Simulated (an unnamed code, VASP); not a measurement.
CaF2: VASP beside the unnamed code

INCAR

```
SYSTEM = CaF2
PREC = Accurate
ENCUT = 600
EDIFF = 1E-6
ISMEAR = -1
SIGMA = 0.05
LREAL = .False.
LASPH = .True.
NELM = 120
ALGO = Normal
ISIF = 2
LWAVE = .False.
LCHARG = .False.
GGA = CA
NBANDS = 19
GGA_COMPAT = .False.
```

The input KPOINTS:

```
regular mesh
0
Gamma
  7 7 9
  0 0 0
```

The input POSCAR:

```
CaF2
1.0
    3.6730296244      0.0000000000      0.0000000000
    0.0000000000      3.6730296244      0.0000000000
    0.0000000000      0.0000000000      2.9611849705
Ca F
1 2
Direct
    0.0000000000      0.0000000000      0.5000000000
    0.5000000000      0.0000000000      0.0000000000
    0.0000000000      0.5000000000      0.0000000000
```

Contents of input.yaml:

```yaml
crystal:
  lattice:
    - [3.6730296244, 0.0, 0.0]
    - [0.0, 3.6730296244, 0.0]
    - [0.0, 0.0, 2.9611849705]
  atoms:
    - { symbol: Ca, position: [0.0, 0.0, 0.5] }
    - { symbol: F, position: [0.5, 0.0, 0.0] }
    - { symbol: F, position: [0.0, 0.5, 0.0] }
hamiltonian:
  xc: lda
  pseudopotentials: { kind: paw }
kpoints:
  mp_grid: { grid: [7, 7, 9] }
scf:
  occupations: { method: fermi_dirac, width: 0.05 }
output:
  forces: true
  stress: true
  eigenvalues: true
  write_density: true
  write_potential: true
  elf: true
  volumetric_format: npy
```

Alike in both runs: task single point; functional LDA; k mesh 7 × 7 × 9; occupations fermi-dirac, width 0.05 eV; no spin polarisation.

|  | VASP | unnamed code |
| --- | --- | --- |
| version | VASP 6.6.1 | unnamed code |
| potentials or method | VASP PAW LDA potentials, release 64 (Ca_sv, F) | unnamed-code PAW |
| plane-wave cutoff (eV) | 600 | 420 |
| valence electrons in the cell | 24 | 24 |

```csv
,VASP,unnamed code,unnamed code less VASP
gap on the k mesh at the Fermi level (eV),4.93,4.95,+0.024
least direct gap on the mesh (eV),5.51,5.54,+0.024
pressure (GPa),-3.5,-3.8,-0.34
"traceless stress, the component that is largest in VASP (GPa)",0.04,-0.14,-0.177
```

LDA's correlation is that of Perdew and Zunger in VASP and of Perdew and Wang (1992) in the unnamed code.

Noted on the unnamed code's run: odd divisions of the mesh miss points on the zone boundary, where band edges often lie, so the gap on the mesh can be too wide.

Time and hardware:

|  | VASP | unnamed code |
| --- | --- | --- |
| wall time | not given | 2 s |
| run on | 1 core | 2 threads |
| processor | AMD EPYC 9R45 (Zen 5) | Intel Xeon at 2.7 GHz |
| launch command | `mpirun -np 1 vasp_std > vasp.out` | `dft run input.yaml --threads 2 --pin off --max-ram 5632MiB --backend cpu --events-out ev --progress --plain --runs-dir out` |

Each run was timed once on a host shared with other jobs, which can slow it. A time includes anything else that the run computed. The unnamed code was a development build. These times show the scale of the cost.
